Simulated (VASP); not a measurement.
# ZrB2 (P6/mmm) in VASP: further runs

The runs below take ZrB2 through electric field gradients, with LDA.

All numbers are computed with VASP 6.6.1; they aren't measurements. Logs are shortened: lines on timing, memory, paths and dates and some standing lists are left out, and cuts for length are marked.

## Step 1: The cell of the first run

Symmetry: P6/mmm, No. 191, hexagonal system. The conventional cell has a = 3.070 Å, b = 3.070 Å, c = 3.520 Å, α = 90.00°, β = 90.00°, γ = 120.00°. Zr (site symmetry 6/mmm) has 12 B at 2.50 Å and 6 Zr at 3.07 Å within 3.3 Å. B (site symmetry -6m2) has 3 B at 1.77 Å within 2.4 Å.

## Step 2: Electric field gradients, LDA (equal xx and yy strain of -3 %)

The input, INCAR:

```
PREC = Accurate ; ENCUT = 420
EDIFF = 1E-8 ; ISMEAR = -1
SIGMA = 0.05 ; LREAL = F
LASPH = T ; NELM = 120
ALGO = Normal ; ISIF = 2
LWAVE = F ; LCHARG = F
LEFG = T ; NBANDS = 16
GGA_COMPAT = F
```

The input, KPOINTS:

```
Automatic mesh
0
Gamma
  12 12 9
```

The input, POSCAR:

```
ZrB2
1.0
    3.0700498307      0.0000000000      0.0000000000
   -1.5350249154      2.6587411443      0.0000000000
    0.0000000000      0.0000000000      3.5200000000
Zr B
1 2
Direct
    0.0000000000      0.0000000000      0.0000000000
    0.3333333333      0.6666666667      0.5000000000
    0.6666666667      0.3333333333      0.5000000000
```

Potentials or basis: VASP PAW LDA potentials, release 64 (Zr_sv, B).

Command:

```console
> cat potpaw_LDA.64/Zr_sv/POTCAR potpaw_LDA.64/B/POTCAR > POTCAR
> mpirun -np 1 vasp_std > vasp.out
```

OUTCAR:

```text
PREC = Accurate
   ENCUT = 420
   EDIFF = 1E-8
   ISMEAR = -1
   LREAL = F
   LASPH = T
   NELM = 120
   ISIF = 2

 ion  position               nearest neighbor table
   1  0.000  0.000  0.000-   2 2.50   3 2.50   2 2.50   3 2.50   3 2.50   3 2.50   2 2.50   2 2.50
                             3 2.50   3 2.50   2 2.50   2 2.50
   2  0.333  0.667  0.500-   3 1.77   3 1.77   3 1.77   1 2.50   1 2.50   1 2.50   1 2.50   1 2.50
                             1 2.50
   3  0.667  0.333  0.500-   2 1.77   2 1.77   2 1.77   1 2.50   1 2.50   1 2.50   1 2.50   1 2.50
                             1 2.50

  LATTYP: Found a hexagonal cell.
 ALAT       =     3.0700498307
 C/A-ratio  =     1.1465611942

  Lattice vectors:

 A1 = (   3.0700498307,   0.0000000000,   0.0000000000)
 A2 = (  -1.5350249154,   2.6587411443,   0.0000000000)
 A3 = (   0.0000000000,   0.0000000000,   3.5200000000)

Analysis of symmetry for initial positions (statically):
=====================================================================
 Subroutine PRICEL returns:
 Original cell was already a primitive cell.

 Routine SETGRP: Setting up the symmetry group for a
 hexagonal supercell.

 Subroutine GETGRP returns: Found 24 space group operations
 (whereof 24 operations were pure point group operations)
 out of a pool of 24 trial point group operations.

The static configuration has the point symmetry D_6h.

Analysis of symmetry for dynamics (positions and initial velocities):
=====================================================================
 Subroutine PRICEL returns:
 Original cell was already a primitive cell.

 Routine SETGRP: Setting up the symmetry group for a
 hexagonal supercell.

 Subroutine GETGRP returns: Found 24 space group operations
 (whereof 24 operations were pure point group operations)
 out of a pool of 24 trial point group operations.

The dynamic configuration has the point symmetry D_6h.

 Subroutine INISYM returns: Found 24 space group operations
 (whereof 24 operations are pure point group operations),
 and found     1 'primitive' translations

----------------------------------------------------------------------------------------

                                     Primitive cell

  volume of cell :      28.7319

  direct lattice vectors                    reciprocal lattice vectors
     3.070049831  0.000000000  0.000000000     0.325727612  0.188058924  0.000000000
    -1.535024915  2.658741144  0.000000000     0.000000000  0.376117849  0.000000000
     0.000000000  0.000000000  3.520000000     0.000000000  0.000000000  0.284090909

  length of vectors
     3.070049831  3.070049831  3.520000000     0.376117849  0.376117849  0.284090909

  position of ions in fractional coordinates (direct lattice)
     0.000000000  0.000000000  0.000000000
     0.333333333  0.666666667  0.500000000
     0.666666667  0.333333333  0.500000000

  ion indices of the primitive-cell ions
   primitive index   ion index
                 1           1
                 2           2
                 3           3

----------------------------------------------------------------------------------------

 KPOINTS: Automatic mesh

Automatic generation of k-mesh.
 Grid dimensions read from file:
 generate k-points for:   12   12    9

 Generating k-lattice:

  Cartesian coordinates                     Fractional coordinates (reciprocal lattice)
     0.027143968  0.015671577  0.000000000     0.083333333  0.000000000  0.000000000
     0.000000000  0.031343154  0.000000000     0.000000000  0.083333333  0.000000000
     0.000000000  0.000000000  0.031565657     0.000000000  0.000000000  0.111111111

  Length of vectors
     0.031343154  0.031343154  0.031565657

  Shift w.r.t. Gamma in fractional coordinates (k-lattice)
     0.000000000  0.000000000  0.000000000

 Subroutine IBZKPT returns following result:
 ===========================================

 Found     95 irreducible k-points:

 Following reciprocal coordinates:
            Coordinates               Weight
  0.000000  0.000000  0.000000      1.000000
  0.083333  0.000000  0.000000      6.000000
  0.166667  0.000000  0.000000      6.000000
  0.250000  0.000000  0.000000      6.000000
  0.333333 -0.000000  0.000000      6.000000
  0.416667  0.000000  0.000000      6.000000
[... 16 lines left out ...]
  0.250000  0.000000  0.111111     12.000000
  0.333333 -0.000000  0.111111     12.000000
 [... further k-points ...]
   k-points           NKPTS =     95   k-points in BZ     NKDIM =     95   number of bands    NBANDS=     16
   number of dos      NEDOS =    301   number of ions     NIONS =      3
   total plane-waves  NPLWV =  13824
   dimension x,y,z NGX =    24 NGY =   24 NGZ =   24
   dimension x,y,z NGXF=    48 NGYF=   48 NGZF=   48
   ions per type =               1   2
   NGX,Y,Z   is equivalent  to a cutoff of  13.00, 13.00, 11.33 a.u.
   NGXF,Y,Z  is equivalent  to a cutoff of  25.99, 25.99, 22.67 a.u.
 SYSTEM =  unknown system
   PREC   = accura    normal or accurate (medium, high low for compatibility)
   ISTART =      0    job   : 0-new  1-cont  2-samecut
   ICHARG =      2    charge: 1-file 2-atom 10-const
   ISPIN  =      1    spin polarized calculation?
   LNONCOLLINEAR =      F non collinear calculations
   LSORBIT =      F    spin-orbit coupling
   LASPH  =      T    aspherical Exc in radial PAW
   ENCUT  =  420.0 eV  30.87 Ry    5.56 a.u.   5.13  5.13  5.88*2*pi/ulx,y,z
   NELM   =    120;   NELMIN=  2; NELMDL= -5     # of ELM steps
   EDIFF  = 0.1E-07   stopping-criterion for ELM
   LREAL  =      F    real-space projection
   EDIFFG = 0.1E-06   stopping-criterion for IOM
   NSW    =      0    number of steps for IOM
   IBRION =     -1    ionic relax: 0-MD 1-quasi-New 2-CG
   NFREE  =      0    steps in history (QN), initial steepest desc. (CG)
   ISIF   =      2    stress and relaxation
   ISYM   =      2    0-nonsym 1-usesym 2-fastsym
   POTIM  = 0.5000    time-step for ionic-motion
   TEBEG  =    0.0;   TEEND  =   0.0 temperature during run
   PSTRESS=    0.0 pullay stress
   NELECT =      18.0000    total number of electrons
   NUPDOWN=      -1.0000    fix difference up-down
   EMIN   =  10.00;   EMAX   =-10.00  energy-range for DOS
   EFERMI =   0.00;   METHOD = LEGACY
   ISMEAR =    -1;   SIGMA  =   0.05  broadening in eV -4-tet -1-fermi 0-gaus
   EFERMI_NEDOS =   21; number of points for ismear=-14 and -15
   IALGO  =     38    algorithm
   IMIX   =      4    mixing-type and parameters
     AMIX     =   0.40;   BMIX     =  1.00
     AMIX_MAG =   1.60;   BMIX_MAG =  1.00
  volume/ion in A,a.u.               =       9.58        64.63
  Fermi-wavevector in a.u.,A,eV,Ry     =   1.400805  2.647137 26.698087  1.962254
  Thomas-Fermi vector in A             =   2.523729
   LORBIT       =      0    0 simple, 1 ext, 2 COOP (PROOUT), +10 PAW based schemes
   GGA     = CA    functional components
   LHFCALC =     F    Hartree Fock is set to
   AEXX    =    0.0000 exact exchange contribution
   IVDW    =     0    specifies the selected vdW correction
   LEPSILON=     F    determine dielectric tensor
   LRPA    =     F    only Hartree local field effects (RPA)
 non-spin polarized calculation
  energy-cutoff  :      420.00
  volume of cell :       28.73
 maximum number of plane-waves:       579
 NGX is ok and might be reduce to    24

 number of electron      18.0000001 magnetization

 Free energy of the ion-electron system (eV)
  ---------------------------------------------------
  ext. energy  EPLUGINS =         0.00000000
  ---------------------------------------------------
  free energy    TOTEN  =       -27.43548152 eV

  energy without entropy =      -27.43339734  energy(sigma->0) =      -27.43443943

 E-fermi :  11.2880     XC(G=0): -12.9006

 val. band max:       11.2776012697   @ k =   0.1667   0.1667   0.1111
 cond. band min:      11.3324079355   @ k =   0.1667   0.1667   0.2222
 fundamental gap:      0.0548066658
 Fermi energy:        11.2880192676

 k-point     1 :       0.0000    0.0000    0.0000
  band No.  band energies     occupation
      1     -36.9557      2.00000
      2     -15.3633      2.00000
      3     -14.6067      2.00000
      4     -14.6067      2.00000
      5      -1.6686      2.00000
      6       8.4082      2.00000
[... 8 lines left out ...]
     15      16.8764      0.00000
     16      17.1044      0.00000
[... 419 lines left out ...]
 k-point    24 :       0.3333   -0.0000    0.1111
  band No.  band energies     occupation
      1     -36.8228      2.00000
      2     -15.5683      2.00000
      3     -15.2212      2.00000
      4     -14.8189      2.00000
      5       0.4837      2.00000
      6       4.7701      2.00000
[... 8 lines left out ...]
     15      19.4985      0.00000
     16      22.6471      0.00000

 [... further k-points ...]
[... 5 lines left out ...]
  --------------------------------------------------------------------------------------
  -------------------------------------------------------------------------------------
  Total        2.4432610      2.4432610      0.3626257     -0.0000000     -0.0000000      0.0000000
  in kB      136.2436594    136.2436594     20.2211138     -0.0000000     -0.0000000      0.0000000
  external PRESSURE =      97.5694775 kB  Pullay stress =       0.0000000 kB

 VOLUME and BASIS-vectors are now :
 -----------------------------------------------------------------------------
  energy-cutoff  :      420.00
  volume of cell :       28.73
      direct lattice vectors                 reciprocal lattice vectors
     3.070049831  0.000000000  0.000000000     0.325727612  0.188058924  0.000000000
    -1.535024915  2.658741144  0.000000000     0.000000000  0.376117849  0.000000000
     0.000000000  0.000000000  3.520000000     0.000000000  0.000000000  0.284090909

 POSITION                                       TOTAL-FORCE (eV/Angst)
 -----------------------------------------------------------------------------------
      0.00000      0.00000      0.00000         0.000000      0.000000     -0.000000
     -0.00000      1.77249      1.76000        -0.000000     -0.000000      0.000000
      1.53502      0.88625      1.76000         0.000000      0.000000     -0.000000
 -----------------------------------------------------------------------------------
    total drift:                               -0.000000      0.000000      0.000000

  FREE ENERGIE OF THE ION-ELECTRON SYSTEM (eV)
  ---------------------------------------------------
  free  energy   TOTEN  =       -27.4354815221 eV

  energy  without entropy=      -27.4333973362  energy(sigma->0) =      -27.43443943

 Electric field gradients (V/A^2)
---------------------------------------------------------------------
 ion       V_xx      V_yy      V_zz      V_xy      V_xz      V_yz
---------------------------------------------------------------------
   1     -24.205   -24.205    48.410    -0.000    -0.000     0.000
   2      -1.767    -1.767     3.534    -0.000     0.000     0.000
   3      -1.767    -1.767     3.534    -0.000     0.000     0.000
---------------------------------------------------------------------

 Electric field gradients after diagonalization (V/A^2)
 (convention: |V_zz| > |V_xx| > |V_yy|)
----------------------------------------------------------------------
 ion       V_xx      V_yy      V_zz     asymmetry (V_yy - V_xx)/ V_zz
----------------------------------------------------------------------
   1     -24.205   -24.205    48.410       0.000
   2      -1.767    -1.767     3.534       0.000
   3      -1.767    -1.767     3.534       0.000
----------------------------------------------------------------------

           NMR quadrupolar parameters

 Cq : quadrupolar parameter    Cq=e*Q*V_zz/h
 eta: asymmetry parameters     (V_yy - V_xx)/ V_zz
 Q  : nuclear electric quadrupole moment in mb (millibarn)
----------------------------------------------------------------------
 ion       Cq(MHz)       eta       Q (mb)
----------------------------------------------------------------------
   1       0.117       0.000       1.000
   2       0.009       0.000       1.000
   3       0.009       0.000       1.000
----------------------------------------------------------------------
```

It took 25 s on 1 thread of Intel Xeon (Emerald Rapids), shared host; peak memory 0.15 GiB.

What came out:

| Item | Value |
| --- | --- |
| Free energy | -27.4355 eV |
| Pressure | 9.8 GPa |
| Band gap on the k mesh | zero (bands 9 and 10 overlap by 1.35 eV) |
| Largest electric field gradient by atom | Zr +48.4; B +3.5 V/Å² |

Stress tensor (GPa, compression positive):
```
13.62  0.00  0.00
 0.00 13.62  0.00
 0.00  0.00  2.02
```

Electric field gradients, principal values (V/Å²):
```csv
atom,least,middle,greatest (by size)
1 Zr,-24.205,-24.205,48.410
2 B,-1.767,-1.767,3.534
3 B,-1.767,-1.767,3.534
```

Caveat: the cell differs from its parent crystal (equal xx and yy strain of -3 %); the stress differs along the axes, from 2 to 14 GPa; without QUAD_EFG the Cq values of the log hold for a quadrupole moment of 1 mb, not for the nuclei.

## Step 3: Electric field gradients, LDA (zz strain of +2 %)

The input, INCAR:

```
SYSTEM = ZrB2
PREC     = Accurate       ! precision mode
ENCUT    = 420            ! plane-wave cutoff, eV
EDIFF    = 1E-8           ! SCF threshold, eV
ISMEAR   = -1             ! smearing method
SIGMA    = 0.05           ! smearing width, eV
LREAL    = .FALSE.        ! projectors in reciprocal space
LASPH    = .TRUE.         ! aspherical terms in the spheres
NELM     = 120            ! most SCF steps
ALGO     = Normal         ! electronic algorithm
ISIF     = 2              ! what is computed and relaxed
LWAVE    = .FALSE.        ! write WAVECAR
LCHARG   = .FALSE.        ! write CHGCAR
GGA      = CA             ! functional
LEFG     = .TRUE.       
NBANDS   = 16             ! bands
GGA_COMPAT= .FALSE.
```

The input, KPOINTS:

```
Automatic mesh
0
G
  12 12 9
  0 0 0
```

The input, POSCAR:

```
ZrB2
1.0
    3.1649998255      0.0000000000      0.0000000000
   -1.5824999128      2.7409702519      0.0000000000
    0.0000000000      0.0000000000      3.5904000000
Zr B
1 2
Direct
    0.0000000000      0.0000000000      0.0000000000
    0.3333333333      0.6666666667      0.5000000000
    0.6666666667      0.3333333333      0.5000000000
```

Potentials or basis: VASP PAW LDA potentials, release 64 (Zr_sv, B).

Command:

```console
> cat potpaw_LDA.64/Zr_sv/POTCAR potpaw_LDA.64/B/POTCAR > POTCAR
> mpirun -np 1 vasp_std > vasp.out
```

OUTCAR:

```text
SYSTEM = ZrB2
   PREC = Accurate
   ENCUT = 420
   EDIFF = 1E-8
   ISMEAR = -1
   LREAL = .FALSE.
   LASPH = .TRUE.
   NELM = 120
   ISIF = 2
   GGA = CA

 ion  position               nearest neighbor table
   1  0.000  0.000  0.000-   2 2.56   3 2.56   2 2.56   3 2.56   3 2.56   3 2.56   2 2.56   2 2.56
                             3 2.56   3 2.56   2 2.56   2 2.56
   2  0.333  0.667  0.500-   3 1.83   3 1.83   3 1.83   1 2.56   1 2.56   1 2.56   1 2.56   1 2.56
                             1 2.56
   3  0.667  0.333  0.500-   2 1.83   2 1.83   2 1.83   1 2.56   1 2.56   1 2.56   1 2.56   1 2.56
                             1 2.56

  LATTYP: Found a hexagonal cell.
[... 685 lines left out ...]
 ion       V_xx      V_yy      V_zz      V_xy      V_xz      V_yz
---------------------------------------------------------------------
   1     -23.560   -23.560    47.119    -0.000    -0.000     0.000
   2      -1.455    -1.455     2.910    -0.000     0.000    -0.000
   3      -1.455    -1.455     2.910    -0.000     0.000     0.000
---------------------------------------------------------------------

 Electric field gradients after diagonalization (V/A^2)
 (convention: |V_zz| > |V_xx| > |V_yy|)
----------------------------------------------------------------------
 ion       V_xx      V_yy      V_zz     asymmetry (V_yy - V_xx)/ V_zz
----------------------------------------------------------------------
   1     -23.560   -23.559    47.119       0.000
   2      -1.455    -1.455     2.910       0.000
   3      -1.455    -1.455     2.910       0.000
----------------------------------------------------------------------

           NMR quadrupolar parameters

 Cq : quadrupolar parameter    Cq=e*Q*V_zz/h
 eta: asymmetry parameters     (V_yy - V_xx)/ V_zz
 Q  : nuclear electric quadrupole moment in mb (millibarn)
----------------------------------------------------------------------
 ion       Cq(MHz)       eta       Q (mb)
----------------------------------------------------------------------
   1       0.114       0.000       1.000
   2       0.007       0.000       1.000
   3       0.007       0.000       1.000
----------------------------------------------------------------------
```

stdout:

```text
POSCAR found type information on POSCAR ZrB
 POSCAR found :  2 types and       3 ions
 scaLAPACK will be used
 LDA part: xc-table for (Slater(with rela. corr.)+CA(PZ))
 , standard interpolation
 POSCAR, INCAR and KPOINTS ok, starting setup
 FFT: planning ... GRIDC
 FFT: planning ... GRID_SOFT
 FFT: planning ... GRID
 WAVECAR not read
 entering main loop
ion   1

ion   2

ion   3
```

Run time: 33 s. Hardware: 1 thread of Intel Xeon 8481C, shared host; peak memory 0.15 GiB.

What came out:

```
Free energy                             : -27.4288 eV
Pressure                                : -11.0 GPa
Band gap on the k mesh                  : zero (bands 9 and 10 overlap by 1.24 eV)
Largest electric field gradient by atom : Zr +47.1; B +2.9 V/Å²
```

Electric field gradients, principal values (V/Å²):
```csv
atom,least,middle,greatest (by size)
1 Zr,-23.559,-23.560,47.119
2 B,-1.455,-1.455,2.910
3 B,-1.455,-1.455,2.910
```

Caveat: the cell differs from its parent crystal (zz strain of +2 %); the stress differs along the axes, from -14 to -9 GPa; without QUAD_EFG the Cq values of the log hold for a quadrupole moment of 1 mb, not for the nuclei.

The gap in the log of VASP goes by the Fermi energy; the results here count the filled bands.